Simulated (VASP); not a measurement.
Input of a VASP 6.6.1 run:

Contents of INCAR:

```
SYSTEM = Al6N5
PREC     = Accurate       ! precision mode
ENCUT    = 520            ! plane-wave cutoff, eV
EDIFF    = 1E-6           ! SCF threshold, eV
ISMEAR   = 0              ! smearing method
SIGMA    = 0.05           ! smearing width, eV
LREAL    = .False.        ! projectors in reciprocal space
LASPH    = .True.         ! aspherical terms in the spheres
NELM     = 100            ! most SCF steps
ALGO     = Normal         ! electronic algorithm
ISIF     = 2              ! what is computed and relaxed
LWAVE    = .False.        ! write WAVECAR
LCHARG   = .False.        ! write CHGCAR
GGA      = PE             ! functional
NBANDS   = 32             ! bands
NELECT   = 40.0
```

The input KPOINTS:

```
regular mesh
0
Gamma
  6 6 6
  0 0 0
```

File POSCAR:

```
Al6N5
1.0
    1.6567491603      2.8695737211     -4.1874629538
    1.6567491603     -2.8695737211     -4.1874629538
   -3.3134983206      0.0000000000     -4.1874629538
Al N
6 5
Direct
    0.7500000000      0.0833333333      0.4166666667
    0.4166666667      0.7500000000      0.0833333333
    0.0833333333      0.4166666667      0.7500000000
    0.9166666667      0.5833333333      0.2500000000
    0.5833333333      0.2500000000      0.9166666667
    0.2500000000      0.9166666667      0.5833333333
    0.5833333333      0.9166666667      0.2500000000
    0.2500000000      0.5833333333      0.9166666667
    0.7500000000      0.4166666667      0.0833333333
    0.4560091479      0.0551435645      0.6542779811
    0.0833333333      0.7500000000      0.4166666667
```

Potentials or basis: VASP PAW PBE potentials, release 64 (Al, N).

The run is started by

```bash
$ cat potpaw_PBE.64/Al/POTCAR potpaw_PBE.64/N/POTCAR > POTCAR
$ mpirun -np 1 vasp_std > vasp.out
```

Problem. Predict the largest force.

Solution. 12.188 eV/Å.

Forces in eV/Å, atoms in the order of the input:
```
Al   7.934  4.518  0.230
Al   0.546  0.155  0.676
Al   0.582  0.352 -2.295
Al   1.715 -0.839 -0.066
Al  -1.353 -0.962 -0.843
Al  -0.656  1.839  2.610
N    1.325  0.186  2.138
N   -0.360  0.729  0.607
N    0.277  1.060 -0.069
N   -9.743 -6.667 -3.027
N   -0.267 -0.371  0.040
```

Caveat: the cell carries a net charge on a neutralising background, which shifts energy and pressure; the cell differs from its parent crystal (atoms taken out, atom 10 moved 0.000 of the way to it and +0.525 Å across, host rigid).

Time and hardware: the PBE single point behind this (11 atoms in its input) needed 5.3 min on one MPI rank of Intel Xeon Platinum 8488C (Sapphire Rapids). The machine was shared with other jobs.
